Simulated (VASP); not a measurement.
# Al3CoRu2: single point with PBE

Al3CoRu2:

```
Al Co Ru
1.0
    -2.09237    3.62483    0.00034
    -0.00080    0.00001    5.13104
     6.27576    3.62404   -0.00100
Al Co Ru
6 2 4
Direct
  0.00006 0.83609 0.33332
  0.49984 0.83595 0.83330
  0.49989 0.16404 0.16662
  0.00021 0.16384 0.66669
  0.00008 0.49989 0.00001
  0.49981 0.50011 0.49999
  0.50011 0.00006 0.50001
  0.99995 0.00000 0.00001
  0.99995 0.32804 0.33336
  0.50018 0.32799 0.83328
  0.50005 0.67206 0.16668
  0.99987 0.67194 0.66673
```

```json
{"Program": "VASP 6.6.1", "Task": "single point", "Functional": "PBE", "Potentials or basis": "VASP PAW PBE potentials, release 64 (Al, Co, Ru_pv)", "Cutoff": "520 eV", "k mesh": "6 × 4 × 4", "Occupations": "gaussian, width 0.2 eV", "Spin": "no spin polarisation", "Dipole correction": "no", "Further INCAR settings": "ALGO = Fast; EDIFF = 1e-07; NBANDS = 58"}
```

The pressure is 0.1 GPa and the largest force is 0.016 eV/Å. The band gap on the k mesh is zero (band 46 reaches 11.32 eV, above the bottom of band 47 at 9.73 eV).

Forces in eV/Å, atoms in the order of the input:
```
Al   0.005  0.002  0.009
Al   0.004  0.004  0.015
Al  -0.002  0.002 -0.011
Al  -0.003 -0.004 -0.007
Al   0.000  0.001  0.003
Al  -0.003  0.004 -0.002
Co  -0.001 -0.002  0.000
Co   0.000  0.000 -0.002
Ru   0.004  0.000  0.012
Ru   0.008 -0.001  0.011
Ru  -0.005 -0.003 -0.014
Ru  -0.009 -0.003 -0.013
```

Levels at points of the mesh, in eV from the Fermi level:
| k point | band 44 | band 45 | band 46 | band 47 | band 48 | band 49 |
| --- | --- | --- | --- | --- | --- | --- |
| (0.00, 0.00, 0.00) | -0.56 | -0.43 | -0.09 | -0.09 | -0.06 | 0.94 |
| (0.50, 0.00, 0.00) | -0.71 | -0.71 | -0.70 | -0.57 | -0.57 | 1.58 |
| (0.00, 0.50, 0.00) | -0.67 | 0.07 | 0.94 | 0.95 | 1.60 | 2.35 |
| (0.50, 0.50, 0.00) | -0.36 | -0.35 | -0.35 | 0.43 | 0.43 | 1.47 |
| (0.00, 0.00, 0.50) | -0.15 | -0.07 | -0.07 | 0.44 | 0.44 | 1.65 |
| (0.50, 0.00, 0.50) | -0.87 | -0.70 | -0.70 | -0.64 | -0.64 | 0.94 |
| (0.00, 0.50, 0.50) | -0.16 | 0.26 | 0.26 | 1.05 | 1.05 | 2.18 |
| (0.50, 0.50, 0.50) | -0.78 | -0.67 | -0.67 | 0.07 | 0.07 | 1.59 |

It took 13 min on 1 thread of Intel Xeon 6975P-C, on a shared host, peak memory 0.5 GiB.

Spin polarisation is off, so any magnetic state and its effect on volume and gap are missing.
